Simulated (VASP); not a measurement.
Runs of VASP 6.6.1 on CdS. The structure is that of space group P6_3mc (No. 186), or close to it. The cells are those of the table. 

| task | level | spin | cell | k mesh | cutoff (eV) | smearing | gap on the mesh (eV) | pressure (GPa) | moment (μB) | largest force (eV/Å) |
| --- | --- | --- | --- | --- | --- | --- | --- | --- | --- | --- |
| single point | r2SCAN | non-collinear, zero start, SOC | a = 4.122, b = 4.122, c = 6.692 Å, angles 90.0, 90.0, 120.0°, 4 atoms | 7 × 7 × 4 | 550 | fermi-dirac 0.05 eV | - | 2.3 | 0.00 | 0.08 |
| single point | r2SCAN | non-collinear, zero start, SOC | a = 4.205, b = 4.205, c = 6.826 Å, angles 90.0, 90.0, 120.0°, 4 atoms | 7 × 7 × 4 | 550 | fermi-dirac 0.05 eV | - | -1.4 | 0.00 | 0.06 |
| relaxation of cell and atoms | r2SCAN+D4 | off | relaxed from a = 4.150, b = 4.150, c = 6.737 Å, angles 90.0, 90.0, 120.0°, 4 atoms | 7 × 7 × 4 | 550 | fermi-dirac 0.05 eV | (a) | 0.0 | - | 0.01 |
| single point | PBE | off | a = 4.150, b = 4.150, c = 6.737 Å, angles 90.0, 90.0, 120.0°, 4 atoms | 6 × 6 × 2 | 500 | gaussian 0.01 eV | (b) | 2.4 | - | 0.07 |

Alike in all rows: potentials or basis VASP PAW PBE potentials, release 64 (Cd, S).

Estimate the missing entries.

(a) 1.64; (b) 1.20.

Caveats: some runs use coarse meshes; the PAW data sets were made with another functional, which shifts forces and pressure a little (at least some runs).

A k mesh can miss the band edges, and rows without SOC leave out spin-orbit coupling on Cd.

Wall-clock times with 4 atoms in the input: PBE single point, 42 s; r2SCAN+D4 cell relaxation, 15 min; r2SCAN single point with spin-orbit coupling (2 runs), 14 to 30 min each. They ran on one MPI rank of various AMD EPYC and Intel Xeon processors. Launch command of the longest: `mpirun -np 1 vasp_ncl > vasp.out`. Each time covers all that its run computed. The hosts were shared, so the times are rough.
